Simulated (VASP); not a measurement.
# Lu (P6_3/mmc) in VASP: a series of runs, part 2 of 2

VASP 6.6.1. The steps go on from the part before.

## 5. Single point, PBEsol (30.29 Å³/atom)

This run uses another cell than the first one, of 30.29 Å³/atom.

INCAR reads:

```
PREC = Accurate
ENCUT = 520
EDIFF = 1E-6
ISMEAR = -1
SIGMA = 0.03
LREAL = False
LASPH = True
NELM = 100
ALGO = Normal
ISIF = 2
LWAVE = False
LCHARG = True
GGA = PS
LELF = True
LVHAR = True
NBANDS = 32
```

KPOINTS reads:

```
Automatic mesh
0
Gamma
  13 13 8
```

POSCAR reads:

```
Lu
1.0
    3.5331439303      0.0000000000      0.0000000000
   -1.7665719652      3.0597923990      0.0000000000
    0.0000000000      0.0000000000      5.6034659750
Lu
2
Direct
    0.3333333333      0.6666666667      0.2500000000
    0.6666666667      0.3333333333      0.7500000000
```

Potentials or basis: VASP PAW PBE potentials, release 64 (Lu).

On the command line:

```console
$ cat potpaw_PBE.64/Lu/POTCAR > POTCAR
$ mpirun -np 1 vasp_std > vasp.out
```

OUTCAR:

```text
PREC = Accurate
   ENCUT = 520
   EDIFF = 1E-6
   ISMEAR = -1
   LREAL = False
   LASPH = True
   NELM = 100
   ISIF = 2
   GGA = PS

 ion  position               nearest neighbor table
   1  0.333  0.667  0.250-   2 3.47   2 3.47   2 3.47   2 3.47   2 3.47   2 3.47
   2  0.667  0.333  0.750-   1 3.47   1 3.47   1 3.47   1 3.47   1 3.47   1 3.47

  LATTYP: Found a hexagonal cell.
 ALAT       =     3.5331439303
 C/A-ratio  =     1.5859716121

  Lattice vectors:

 A1 = (   3.5331439303,   0.0000000000,   0.0000000000)
 A2 = (  -1.7665719652,   3.0597923990,   0.0000000000)
 A3 = (   0.0000000000,   0.0000000000,   5.6034659750)

Analysis of symmetry for initial positions (statically):
=====================================================================
 Subroutine PRICEL returns:
 Original cell was already a primitive cell.

 Routine SETGRP: Setting up the symmetry group for a
 hexagonal supercell.

 Subroutine GETGRP returns: Found 24 space group operations
 (whereof 12 operations were pure point group operations)
 out of a pool of 24 trial point group operations.

The static configuration has the point symmetry D_3d.
 The point group associated with its full space group is D_6h.

Analysis of symmetry for dynamics (positions and initial velocities):
=====================================================================
 Subroutine PRICEL returns:
 Original cell was already a primitive cell.

 Routine SETGRP: Setting up the symmetry group for a
 hexagonal supercell.

 Subroutine GETGRP returns: Found 24 space group operations
 (whereof 12 operations were pure point group operations)
 out of a pool of 24 trial point group operations.

The dynamic configuration has the point symmetry D_3d.
 The point group associated with its full space group is D_6h.

 Subroutine INISYM returns: Found 24 space group operations
 (whereof 12 operations are pure point group operations),
[... 109 lines left out ...]
   EMIN   =  10.00;   EMAX   =-10.00  energy-range for DOS
   EFERMI =   0.00;   METHOD = LEGACY
   ISMEAR =    -1;   SIGMA  =   0.03  broadening in eV -4-tet -1-fermi 0-gaus
   EFERMI_NEDOS =   21; number of points for ismear=-14 and -15
   IALGO  =     38    algorithm
   IMIX   =      4    mixing-type and parameters
     AMIX     =   0.40;   BMIX     =  1.00
     AMIX_MAG =   1.60;   BMIX_MAG =  1.00
  volume/ion in A,a.u.               =      30.29       204.40
  Fermi-wavevector in a.u.,A,eV,Ry     =   1.535659  2.901975 32.085924  2.358249
  Thomas-Fermi vector in A             =   2.642417
   LORBIT       =      0    0 simple, 1 ext, 2 COOP (PROOUT), +10 PAW based schemes
   GGA     = PS    functional components
   LHFCALC =     F    Hartree Fock is set to
   AEXX    =    0.0000 exact exchange contribution
   IVDW    =     0    specifies the selected vdW correction
   LEPSILON=     F    determine dielectric tensor
   LRPA    =     F    only Hartree local field effects (RPA)
 non-spin polarized calculation
  energy-cutoff  :      520.00
  volume of cell :       60.58
 maximum number of plane-waves:      1665
 NGX is ok and might be reduce to    28

 number of electron      49.9999998 magnetization

 Free energy of the ion-electron system (eV)
  ---------------------------------------------------
  ext. energy  EPLUGINS =         0.00000000
  ---------------------------------------------------
  free energy    TOTEN  =        -9.83247688 eV

  energy without entropy =       -9.82152615  energy(sigma->0) =       -9.82700151

 E-fermi :   1.9315     XC(G=0): -10.5851

 val. band max:        1.9289562075   @ k =   0.3077   0.0769   0.0000
 cond. band min:       1.9445785416   @ k =   0.4615  -0.0000   0.3750
 fundamental gap:      0.0156223341
 Fermi energy:         1.9314830699

 k-point     1 :       0.0000    0.0000    0.0000
  band No.  band energies     occupation
      1     -54.3427      2.00000
      2     -54.3149      2.00000
      3     -25.2256      2.00000
      4     -24.8574      2.00000
      5     -24.8574      2.00000
      6     -24.7880      2.00000
[... 829 lines left out ...]
     31       5.3448      0.00000
     32       5.3542      0.00000

 [... further k-points ...]

------------------------ aborting loop because EDIFF is reached ----------------------------------------

  FORCE on cell =-STRESS in cart. coord.  units (eV):
  Direction    XX          YY          ZZ          XY          YZ          ZX
  --------------------------------------------------------------------------------------
  -------------------------------------------------------------------------------------
  Total       -1.3633699     -1.3633699     -1.7759147      0.0000000      0.0000000     -0.0000000
  in kB      -36.0590473    -36.0590473    -46.9702271      0.0000000      0.0000000     -0.0000000
  external PRESSURE =     -39.6961073 kB  Pullay stress =       0.0000000 kB

 VOLUME and BASIS-vectors are now :
 -----------------------------------------------------------------------------
  energy-cutoff  :      520.00
  volume of cell :       60.58
      direct lattice vectors                 reciprocal lattice vectors
     3.533143930  0.000000000  0.000000000     0.283034040  0.163409779  0.000000000
    -1.766571965  3.059792399  0.000000000     0.000000000  0.326819558  0.000000000
     0.000000000  0.000000000  5.603465975     0.000000000  0.000000000  0.178460975

 POSITION                                       TOTAL-FORCE (eV/Angst)
 -----------------------------------------------------------------------------------
     -0.00000      2.03986      1.40087        -0.000000      0.000000      0.000000
      1.76657      1.01993      4.20260         0.000000     -0.000000      0.000000
 -----------------------------------------------------------------------------------
    total drift:                                0.000000     -0.000000      0.000000

  FREE ENERGIE OF THE ION-ELECTRON SYSTEM (eV)
  ---------------------------------------------------
  free  energy   TOTEN  =        -9.8324768836 eV

  energy  without entropy=       -9.8215261460  energy(sigma->0) =       -9.82700151
```

stdout:

```text
POSCAR found type information on POSCAR Lu
 POSCAR found :  1 types and       2 ions
 scaLAPACK will be used
 -----------------------------------------------------------------------------
|                                                                             |
|                                                                             |
|     You enforced a specific xc type in the INCAR file but a different       |
|     I HOPE YOU KNOW WHAT YOU ARE DOING!                                     |
|                                                                             |
 -----------------------------------------------------------------------------

 LDA part: xc-table for (Slater+PW92), standard interpolation
 POSCAR, INCAR and KPOINTS ok, starting setup
 FFT: planning ... GRIDC
 FFT: planning ... GRID_SOFT
 FFT: planning ... GRID
 WAVECAR not read
 entering main loop
```

Run time: 95 s. Hardware: 1 thread of Intel Xeon 6975P-C (Granite Rapids), shared host; peak memory 0.3 GiB.

What came out:

```yaml
Free_energy: -9.8325 eV
Pressure: -4.0 GPa
Band_gap_on_the_k_mesh: zero (bands 25 and 26 overlap by 1.69 eV)
```

Levels at points of the mesh, in eV from the Fermi level:
| k point | band 23 | band 24 | band 25 | band 26 | band 27 | band 28 |
| --- | --- | --- | --- | --- | --- | --- |
| (0.00, 0.00, 0.00) | -4.92 | -2.39 | 0.48 | 2.16 | 2.16 | 2.41 |
| (0.00, 0.00, 0.50) | -4.35 | -4.35 | 1.12 | 1.12 | 2.09 | 2.09 |

Caveat: the cell stands under tension; the PAW data sets were made with another functional, which shifts forces and pressure a little; spin-orbit coupling is left out, which moves the levels of the heavy elements.

## 6. Single point, PBEsol (equal xx and yy strain of +1 %)

INCAR reads:

```
ALGO = Normal ; EDIFF = 1E-6
ENCUT = 520 ; GGA = PS
ISIF = 2 ; ISMEAR = -1
LASPH = True ; LCHARG = False
LREAL = False ; LWAVE = False
NBANDS = 32 ; NELM = 100
PREC = Accurate ; SIGMA = 0.03
```

KPOINTS reads:

```
k-points
0
Gamma
  13 13 8
```

POSCAR reads:

```
Lu
1.0
    3.5449978783      0.0000000000      0.0000000000
   -1.7724989392      3.0700582190      0.0000000000
    0.0000000000      0.0000000000      5.5666000000
Lu
2
Direct
    0.3333333333      0.6666666667      0.2500000000
    0.6666666667      0.3333333333      0.7500000000
```

Potentials or basis: VASP PAW PBE potentials, release 64 (Lu).

On the command line:

```console
$ cat potpaw_PBE.64/Lu/POTCAR > POTCAR
$ mpirun -np 1 vasp_std > vasp.out
```

OUTCAR:

```text
EDIFF = 1E-6
   ENCUT = 520
   GGA = PS
   ISIF = 2
   ISMEAR = -1
   LASPH = True
   LREAL = False
   NELM = 100
   PREC = Accurate

 ion  position               nearest neighbor table
   1  0.333  0.667  0.250-   2 3.45   2 3.45   2 3.45   2 3.45   2 3.45   2 3.45
   2  0.667  0.333  0.750-   1 3.45   1 3.45   1 3.45   1 3.45   1 3.45   1 3.45

  LATTYP: Found a hexagonal cell.
 ALAT       =     3.5449978783
 C/A-ratio  =     1.5702689229

  Lattice vectors:

[... 1026 lines left out ...]

 [... further k-points ...]

------------------------ aborting loop because EDIFF is reached ----------------------------------------

  FORCE on cell =-STRESS in cart. coord.  units (eV):
  Direction    XX          YY          ZZ          XY          YZ          ZX
  --------------------------------------------------------------------------------------
  -------------------------------------------------------------------------------------
  Total       -1.3673275     -1.3673275     -1.5832749      0.0000000      0.0000000     -0.0000000
  in kB      -36.1601739    -36.1601739    -41.8710947      0.0000000      0.0000000     -0.0000000
  external PRESSURE =     -38.0638141 kB  Pullay stress =       0.0000000 kB

 VOLUME and BASIS-vectors are now :
 -----------------------------------------------------------------------------
  energy-cutoff  :      520.00
  volume of cell :       60.58
      direct lattice vectors                 reciprocal lattice vectors
     3.544997878  0.000000000  0.000000000     0.282087616  0.162863361  0.000000000
    -1.772498939  3.070058219  0.000000000     0.000000000  0.325726722  0.000000000
     0.000000000  0.000000000  5.566600000     0.000000000  0.000000000  0.179642870

 POSITION                                       TOTAL-FORCE (eV/Angst)
 -----------------------------------------------------------------------------------
     -0.00000      2.04671      1.39165         0.000000      0.000000      0.000000
      1.77250      1.02335      4.17495        -0.000000     -0.000000      0.000000
 -----------------------------------------------------------------------------------
    total drift:                                0.000000     -0.000000      0.000000

  FREE ENERGIE OF THE ION-ELECTRON SYSTEM (eV)
  ---------------------------------------------------
  free  energy   TOTEN  =        -9.8344006959 eV

  energy  without entropy=       -9.8232837578  energy(sigma->0) =       -9.82884223
```

Run time: 83 s. Hardware: 1 thread of Intel Xeon 6975P-C (Granite Rapids), shared host; peak memory 0.3 GiB.

Results:

```yaml
Free_energy: -9.8344 eV
Pressure: -3.8 GPa
Band_gap_on_the_k_mesh: zero (bands 25 and 26 overlap by 1.74 eV)
```

Caveat: the cell differs from its parent crystal (equal xx and yy strain of +1 %); the cell stands under tension; the PAW data sets were made with another functional, which shifts forces and pressure a little; spin-orbit coupling is left out, which moves the levels of the heavy elements.

## 7. Overview

| cell | gap on the mesh (eV) | pressure (GPa) |
| --- | --- | --- |
| a = 3.498, b = 3.498, c = 5.548 Å, angles 90.0, 90.0, 120.0°, 2 atoms | none | -2.9 |
| a = 3.510, b = 3.510, c = 5.622 Å, angles 90.0, 90.0, 120.0°, 2 atoms | none | -3.4 |
| a = 3.510, b = 3.510, c = 5.678 Å, angles 90.0, 90.0, 120.0°, 2 atoms | none | -3.8 |
| a = 3.533, b = 3.533, c = 5.603 Å, angles 90.0, 90.0, 120.0°, 2 atoms | none | -4.0 |
| a = 3.545, b = 3.545, c = 5.567 Å, angles 90.0, 90.0, 120.0°, 2 atoms | none | -3.8 |

Alike in all rows: task single point; level PBEsol; potentials or basis VASP PAW PBE potentials, release 64 (Lu); no spin polarisation; k mesh 13 × 13 × 8; cutoff (eV) 520; smearing fermi-dirac 0.03 eV.

Caveats: the PAW data sets were made with another functional, which shifts forces and pressure a little; spin-orbit coupling is left out, which moves the levels of the heavy elements; the cell stands under tension (at least some runs).

Absolute energies hang on the potentials; compare differences alone.

The gap in the log of VASP goes by the Fermi energy; the results here count the filled bands.